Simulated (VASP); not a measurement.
# Ti7SiO15 (a cell with a defect) (vacancy hop of O beside Si) in VASP: further runs

Ti7SiO15 (a cell with a defect) (vacancy hop of O beside Si) is run at these levels: PBE; tasks: single point.

Program: VASP 6.6.1. These are calculated values, not measurements. Logs are shortened: lines on timing, memory, paths and dates and some standing lists are left out, and cuts for length are marked.

### Step 1. The cell of the first run

The cell holds a defect, 23 atoms: a = 6.567 Å, b = 6.567 Å, c = 5.927 Å, α = 90.00°, β = 90.00°, γ = 90.00°.

### Step 2. Single point, PBE

INCAR

```
ALGO = Normal ; EDIFF = 1E-6
ENCUT = 520 ; GGA = PE
GGA_COMPAT = False ; ISIF = 2
ISMEAR = -1 ; LASPH = True
LCHARG = False ; LREAL = False
LWAVE = False ; NBANDS = 106
NELECT = 176.0 ; NELM = 120
PREC = Accurate ; SIGMA = 0.01
```

KPOINTS

```
k-points
0
Gamma
  1 1 1
```

POSCAR

```
Ti7SiO15
1.0
    4.6435389800      4.6435389800      0.0000000000
   -4.6435389800      4.6435389800      0.0000000000
    0.0000000000      0.0000000000      5.9273749100
Ti Si O
7 1 15
Direct
   -0.0013292538      0.5081787667     -0.0431881327
    0.4988086744      0.0562011713     -0.0197827102
   -0.0006042287      0.0037572745      0.2097722347
   -0.0009798146      0.5041192627      0.4527706726
    0.4996426008     -0.0342074102      0.4632406225
   -0.0010895933      0.0019754388      0.7129110125
    0.4987213598      0.4685556712      0.7195259571
    0.4990111311      0.4699160363      0.2814605486
    0.2281324829      0.5112419586      0.2643243876
    0.6961000605     -0.0137091766      0.2576749996
   -0.0011581800      0.2138532688      0.0230041569
   -0.0009781531      0.7995683822      0.0093567126
    0.4990128416      0.3457440863      0.0279583407
    0.3024123999     -0.0138014294      0.2579428973
    0.7698643407      0.5113547828      0.2642109188
    0.2095761787      0.5022965702      0.7637504146
    0.6966387540      0.0080758288      0.7785860027
   -0.0011144479      0.2096006223      0.5119855750
    0.4989297502      0.6734549039      0.4995855165
   -0.0009726827      0.7949605147      0.5175750303
    0.4989583945      0.2878048478      0.4885006124
    0.3007741435      0.0087482623      0.7791681018
    0.7880909370      0.5023651971      0.7635491673
```

Potentials or basis: VASP PAW PBE potentials, release 64 (Ti_sv, Si, O).

Started as:

```bash
> cat potpaw_PBE.64/Ti_sv/POTCAR potpaw_PBE.64/Si/POTCAR potpaw_PBE.64/O/POTCAR > POTCAR
> mpirun -np 1 vasp_gam > vasp.out
```

OUTCAR:

```text
EDIFF = 1E-6
   ENCUT = 520
   GGA = PE
   ISIF = 2
   ISMEAR = -1
   LASPH = True
   LREAL = False
   NELECT = 176.0
   NELM = 120
   PREC = Accurate

 ion  position               nearest neighbor table
   1  0.999  0.508  0.957-  23 1.80  16 1.80  12 1.94  11 1.97  15 2.36   9 2.37
   2  0.499  0.056  0.980-  22 1.79  17 1.79  13 1.92  14 2.14  10 2.14
   3  0.999  0.004  0.210-  11 1.77  12 1.79  14 2.01  10 2.02  18 2.24  20 2.28
   4  0.999  0.504  0.453-   9 1.87  15 1.88  20 1.95  18 1.97  16 2.30  23 2.30
   5  0.500  0.966  0.463-  10 1.78  14 1.78  19 1.93  21 2.12  17 2.29  22 2.30
   6  0.999  0.002  0.713-  20 1.79  18 1.81  22 2.02  17 2.02  12 2.20  11 2.31
   7  0.499  0.469  0.720-  21 1.81  19 1.87  16 1.93  23 1.93  13 2.00   8 2.60
   8  0.499  0.470  0.281-  13 1.71  21 1.71  15 1.80   9 1.80  19 1.86   7 2.60
   9  0.228  0.511  0.264-   8 1.80   4 1.87   1 2.37
  10  0.696  0.986  0.258-   5 1.78   3 2.02   2 2.14
  11  0.999  0.214  0.023-   3 1.77   1 1.97   6 2.31
  12  0.999  0.800  0.009-   3 1.79   1 1.94   6 2.20
  13  0.499  0.346  0.028-   8 1.71   2 1.92   7 2.00
  14  0.302  0.986  0.258-   5 1.78   3 2.01   2 2.14
  15  0.770  0.511  0.264-   8 1.80   4 1.88   1 2.36
  16  0.210  0.502  0.764-   1 1.80   7 1.93   4 2.30
  17  0.697  0.008  0.779-   2 1.79   6 2.02   5 2.29
  18  0.999  0.210  0.512-   6 1.81   4 1.97   3 2.24
  19  0.499  0.673  0.500-   8 1.86   7 1.87   5 1.93
  20  0.999  0.795  0.518-   6 1.79   4 1.95   3 2.28
  21  0.499  0.288  0.489-   8 1.71   7 1.81   5 2.12
  22  0.301  0.009  0.779-   2 1.79   6 2.02   5 2.30
  23  0.788  0.502  0.764-   1 1.80   7 1.93   4 2.30

  LATTYP: Found a simple tetragonal cell.
 ALAT       =     6.5669558029
 C/A-ratio  =     0.9026061828

  Lattice vectors:

 A1 = (   4.6435389800,   4.6435389800,   0.0000000000)
 A2 = (  -4.6435389800,   4.6435389800,   0.0000000000)
 A3 = (   0.0000000000,   0.0000000000,   5.9273749100)

Analysis of symmetry for initial positions (statically):
=====================================================================
 Subroutine PRICEL returns:
 Original cell was already a primitive cell.

 Routine SETGRP: Setting up the symmetry group for a
 simple tetragonal supercell.

 Subroutine GETGRP returns: Found  1 space group operations
 (whereof  1 operations were pure point group operations)
 out of a pool of 16 trial point group operations.

The static configuration has the point symmetry C_1 .

Analysis of symmetry for dynamics (positions and initial velocities):
=====================================================================
 Subroutine PRICEL returns:
 Original cell was already a primitive cell.

 Routine SETGRP: Setting up the symmetry group for a
 simple tetragonal supercell.

 Subroutine GETGRP returns: Found  1 space group operations
 (whereof  1 operations were pure point group operations)
 out of a pool of 16 trial point group operations.

The dynamic configuration has the point symmetry C_1 .

 Subroutine INISYM returns: Found  1 space group operations
 (whereof  1 operations are pure point group operations),
 and found     1 'primitive' translations

----------------------------------------------------------------------------------------

                                     Primitive cell

  volume of cell :     255.6175

  direct lattice vectors                    reciprocal lattice vectors
     4.643538980  4.643538980  0.000000000     0.107676495  0.107676495  0.000000000
    -4.643538980  4.643538980  0.000000000    -0.107676495  0.107676495  0.000000000
     0.000000000  0.000000000  5.927374910     0.000000000  0.000000000  0.168708748

  length of vectors
     6.566955803  6.566955803  5.927374910     0.152277559  0.152277559  0.168708748

  position of ions in fractional coordinates (direct lattice)
     0.998670746  0.508178767  0.956811867
     0.498808674  0.056201171  0.980217290
     0.999395771  0.003757275  0.209772235
     0.999020185  0.504119263  0.452770673
     0.499642601  0.965792590  0.463240623
     0.998910407  0.001975439  0.712911013
[... 15 lines left out ...]
     0.300774144  0.008748262  0.779168102
     0.788090937  0.502365197  0.763549167

  ion indices of the primitive-cell ions
   primitive index   ion index
                 1           1
                 2           2
                 3           3
                 4           4
                 5           5
                 6           6
[... 15 lines left out ...]
                22          22
                23          23

----------------------------------------------------------------------------------------

 KPOINTS: k-points

Automatic generation of k-mesh.
 Grid dimensions read from file:
 generate k-points for:    1    1    1

 Generating k-lattice:

  Cartesian coordinates                     Fractional coordinates (reciprocal lattice)
     0.107676495  0.107676495  0.000000000     1.000000000  0.000000000  0.000000000
    -0.107676495  0.107676495  0.000000000     0.000000000  1.000000000  0.000000000
     0.000000000  0.000000000  0.168708748     0.000000000  0.000000000  1.000000000

  Length of vectors
     0.152277559  0.152277559  0.168708748

  Shift w.r.t. Gamma in fractional coordinates (k-lattice)
     0.000000000  0.000000000  0.000000000

 Subroutine IBZKPT returns following result:
 ===========================================

 Found      1 irreducible k-points:

 Following reciprocal coordinates:
            Coordinates               Weight
  0.000000  0.000000  0.000000      1.000000
   k-points           NKPTS =      1   k-points in BZ     NKDIM =      1   number of bands    NBANDS=    106
   number of dos      NEDOS =    301   number of ions     NIONS =     23
   total plane-waves  NPLWV = 120000
   dimension x,y,z NGX =    50 NGY =   50 NGZ =   48
   dimension x,y,z NGXF=   100 NGYF=  100 NGZF=   96
   ions per type =               7   1  15
   NGX,Y,Z   is equivalent  to a cutoff of  12.66, 12.66, 13.46 a.u.
   NGXF,Y,Z  is equivalent  to a cutoff of  25.32, 25.32, 26.93 a.u.
 SYSTEM =  unknown system
   PREC   = accura    normal or accurate (medium, high low for compatibility)
   ISTART =      0    job   : 0-new  1-cont  2-samecut
   ICHARG =      2    charge: 1-file 2-atom 10-const
   ISPIN  =      1    spin polarized calculation?
   LNONCOLLINEAR =      F non collinear calculations
   LSORBIT =      F    spin-orbit coupling
   LASPH  =      T    aspherical Exc in radial PAW
   ENCUT  =  520.0 eV  38.22 Ry    6.18 a.u.  12.21 12.21 11.02*2*pi/ulx,y,z
   NELM   =    120;   NELMIN=  2; NELMDL= -5     # of ELM steps
   EDIFF  = 0.1E-05   stopping-criterion for ELM
   LREAL  =      F    real-space projection
   EDIFFG = 0.1E-04   stopping-criterion for IOM
   NSW    =      0    number of steps for IOM
   IBRION =     -1    ionic relax: 0-MD 1-quasi-New 2-CG
   NFREE  =      0    steps in history (QN), initial steepest desc. (CG)
   ISIF   =      2    stress and relaxation
   ISYM   =      2    0-nonsym 1-usesym 2-fastsym
   POTIM  = 0.5000    time-step for ionic-motion
   TEBEG  =    0.0;   TEEND  =   0.0 temperature during run
   PSTRESS=    0.0 pullay stress
   NELECT =     176.0000    total number of electrons
   NUPDOWN=      -1.0000    fix difference up-down
   EMIN   =  10.00;   EMAX   =-10.00  energy-range for DOS
   EFERMI =   0.00;   METHOD = LEGACY
   ISMEAR =    -1;   SIGMA  =   0.01  broadening in eV -4-tet -1-fermi 0-gaus
   EFERMI_NEDOS =   21; number of points for ismear=-14 and -15
   IALGO  =     38    algorithm
   IMIX   =      4    mixing-type and parameters
     AMIX     =   0.40;   BMIX     =  1.00
     AMIX_MAG =   1.60;   BMIX_MAG =  1.00
  volume/ion in A,a.u.               =      11.11        75.00
  Fermi-wavevector in a.u.,A,eV,Ry     =   1.445602  2.731792 28.432996  2.089766
  Thomas-Fermi vector in A             =   2.563766
   LORBIT       =      0    0 simple, 1 ext, 2 COOP (PROOUT), +10 PAW based schemes
   GGA     = PE    functional components
[... 5 lines left out ...]
 non-spin polarized calculation
  energy-cutoff  :      520.00
  volume of cell :      255.62
 maximum number of plane-waves:      3432
 NGX is ok and might be reduce to    50
   NGX = 25   NGY = 25   NGZ = 23

 number of electron     175.9999988 magnetization

 Free energy of the ion-electron system (eV)
  ---------------------------------------------------
  ext. energy  EPLUGINS =         0.00000000
  ---------------------------------------------------
  free energy    TOTEN  =      -212.58354942 eV

  energy without entropy =     -212.58354942  energy(sigma->0) =     -212.58354942

 E-fermi :   4.4392     XC(G=0): -10.8010

 val. band max:        4.1351981958   @ k =   0.0000   0.0000   0.0000
 cond. band min:       6.3679938332   @ k =   0.0000   0.0000   0.0000
 fundamental gap:      2.2327956374
 Fermi energy:         4.4392154968

 k-point     1 :       0.0000    0.0000    0.0000
  band No.  band energies     occupation
      1     -52.6704      2.00000
      2     -52.5265      2.00000
      3     -52.4442      2.00000
      4     -52.4023      2.00000
      5     -52.1023      2.00000
      6     -52.0517      2.00000
[... 92 lines left out ...]
     99       7.5961      0.00000
    100       7.7259      0.00000
 [bands above 100 left out]

------------------------ aborting loop because EDIFF is reached ----------------------------------------

  FORCE on cell =-STRESS in cart. coord.  units (eV):
  Direction    XX          YY          ZZ          XY          YZ          ZX
  --------------------------------------------------------------------------------------
  -------------------------------------------------------------------------------------
  Total      -23.3378388    -23.3486865     -8.1985797     -8.5172389     -1.3751223      1.3599031
  in kB     -146.2785458   -146.3465375    -51.3876336    -53.3849486     -8.6190881      8.5236964
  external PRESSURE =    -114.6709056 kB  Pullay stress =       0.0000000 kB

 VOLUME and BASIS-vectors are now :
 -----------------------------------------------------------------------------
  energy-cutoff  :      520.00
  volume of cell :      255.62
      direct lattice vectors                 reciprocal lattice vectors
     4.643538980  4.643538980  0.000000000     0.107676495  0.107676495  0.000000000
    -4.643538980  4.643538980  0.000000000    -0.107676495  0.107676495  0.000000000
     0.000000000  0.000000000  5.927374910     0.000000000  0.000000000  0.168708748

 POSITION                                       TOTAL-FORCE (eV/Angst)
 -----------------------------------------------------------------------------------
      2.27762      6.99711      5.67138         0.002742     -0.003938      0.133851
      2.05527      2.57721      5.81012         0.008308     -0.007013      0.121041
      4.62329      4.65818      1.24340         0.008299     -0.009794      0.143782
      2.29809      6.97989      2.68374         0.001632     -0.001425      0.071833
     -2.16459      6.80481      2.74580        -0.024341      0.019671      0.169169
      4.62931      4.64765      4.22569        -0.006541      0.006237      0.127613
[... 15 lines left out ...]
      1.35603      1.43728      4.61842        -0.027921     -0.053031     -0.069317
      1.32678      5.99228      4.52584        -0.026035     -0.023473     -0.059656
 -----------------------------------------------------------------------------------
    total drift:                               -0.001449     -0.001733     -0.001334

  FREE ENERGIE OF THE ION-ELECTRON SYSTEM (eV)
  ---------------------------------------------------
  free  energy   TOTEN  =      -212.5835494207 eV

  energy  without entropy=     -212.5835494207  energy(sigma->0) =     -212.58354942
```

It took 34 s on 1 thread of AMD EPYC 9R45 (Zen 5), shared host; peak memory 0.29 GiB.

Results:

```
Free energy   : -212.5835 eV
Largest force : 0.172 eV/Å
```

Forces in eV/Å, atoms in the order of the input:
```
Ti   0.003 -0.004  0.134
Ti   0.008 -0.007  0.121
Ti   0.008 -0.010  0.144
Ti   0.002 -0.001  0.072
Ti  -0.024  0.020  0.169
Ti  -0.007  0.006  0.128
Ti  -0.007  0.012  0.101
Si  -0.017  0.016 -0.038
O    0.025  0.034 -0.049
O    0.046  0.054 -0.071
O   -0.044  0.044 -0.067
O    0.028 -0.029 -0.068
O   -0.016  0.014 -0.004
O   -0.053 -0.044 -0.068
O   -0.034 -0.026 -0.050
O    0.022  0.025 -0.062
O    0.053  0.030 -0.067
O   -0.026  0.027 -0.056
O   -0.014  0.014 -0.027
O    0.031 -0.030 -0.067
O    0.071 -0.070 -0.045
O   -0.028 -0.053 -0.069
O   -0.026 -0.023 -0.060
```

Caveat: the k points lie up to 1.06 Å⁻¹ apart; the cell carries a net charge on a neutralising background, which shifts energy and pressure; the cell is charged against a uniform background, so pressure and absolute levels hang on convention.

(Part 1 of 2 ends here.)
